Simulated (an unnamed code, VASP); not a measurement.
## Two plane-wave programs on SiC

Contents of INCAR:

```
SYSTEM = SiC
PREC = Accurate ; ENCUT = 520
EDIFF = 1E-6 ; ISMEAR = -1
SIGMA = 0.02 ; LREAL = .False.
LASPH = .True. ; NELM = 60
ALGO = Normal ; ISIF = 2
LWAVE = .False. ; LCHARG = .False.
LDIPOL = .True. ; IDIPOL = 3
DIPOL = 0.5 0.5 0.500 ; NBANDS = 21
```

File KPOINTS:

```
regular mesh
0
Gamma
  8 6 1
  0 0 0
```

POSCAR

```
SiC
1.0
    3.0609725613      0.0000000000      0.0000000000
    0.0000000000      4.3288689102      0.0000000000
    0.0000000000      0.0000000000     19.0610000000
Si C
3 3
Direct
    0.2500000000      0.1250000000      0.4197058769
    0.7500000000      0.6250000000      0.5000000000
    0.2500000000      0.1250000000      0.5802941231
    0.7500000000      0.8750000000      0.4197058769
    0.2500000000      0.3750000000      0.5000000000
    0.7500000000      0.8750000000      0.5802941231
```

Input for the unnamed code:

```yaml
crystal:
  lattice:
    - [3.0609725613, 0.0, 0.0]
    - [0.0, 4.3288689102, 0.0]
    - [0.0, 0.0, 19.061]
  atoms:
    - { symbol: Si, position: [0.25, 0.125, 0.4197058769] }
    - { symbol: C, position: [0.75, 0.875, 0.4197058769] }
    - { symbol: Si, position: [0.75, 0.625, 0.5] }
    - { symbol: C, position: [0.25, 0.375, 0.5] }
    - { symbol: Si, position: [0.25, 0.125, 0.5802941231] }
    - { symbol: C, position: [0.75, 0.875, 0.5802941231] }
kpoints:
  mp_grid: { grid: [8, 6, 1] }
scf:
  occupations: { method: fermi_dirac, width: 0.02 }
hamiltonian:
  xc: lda
  pseudopotentials: { kind: paw }
output:
  forces: true
  stress: true
  eigenvalues: true
  populations: true
efield:
  axis: 3
  amplitude: 0
  dipole_correction: true
```

Alike in both runs: task single point; functional LDA; k mesh 8 × 6 × 1; occupations fermi-dirac, width 0.02 eV; no spin polarisation.

|  | VASP | unnamed code |
| --- | --- | --- |
| version | VASP 6.6.1 | unnamed code |
| potentials or method | VASP PAW LDA potentials, release 64 (Si, C) | PAW with the unnamed code's default frozen-core files, scalar-relativistic |
| plane-wave cutoff (eV) | 520 | 420 |
| valence electrons in the cell | 24 | 24 |

The unnamed code gave:

| Item | Value |
| --- | --- |
| rms of the force components (eV/Å) | 1.233 |

**Question.** What did VASP give for the same quantities?

**Answer.** rms of the force components (eV/Å): 1.222.

LDA's correlation is that of Perdew and Zunger in VASP and of Perdew and Wang (1992) in the unnamed code.

How long it took:

|  | unnamed code | VASP |
| --- | --- | --- |
| wall time | 4.9 s | not given |
| run on | 2 threads | 1 core |
| processor | Arm Neoverse V2 | AMD EPYC 9R45 (Zen 5) |
| launch command | `dft run input.yaml --threads 2 --pin off --max-ram 4096MiB --backend cpu --events-out ev --progress --plain --runs-dir out` | `mpirun -np 1 vasp_std > vasp.out` |

Each run was timed once on a shared host, so it is rough. A run may also have computed things that aren't shown. The unnamed code was a development build.
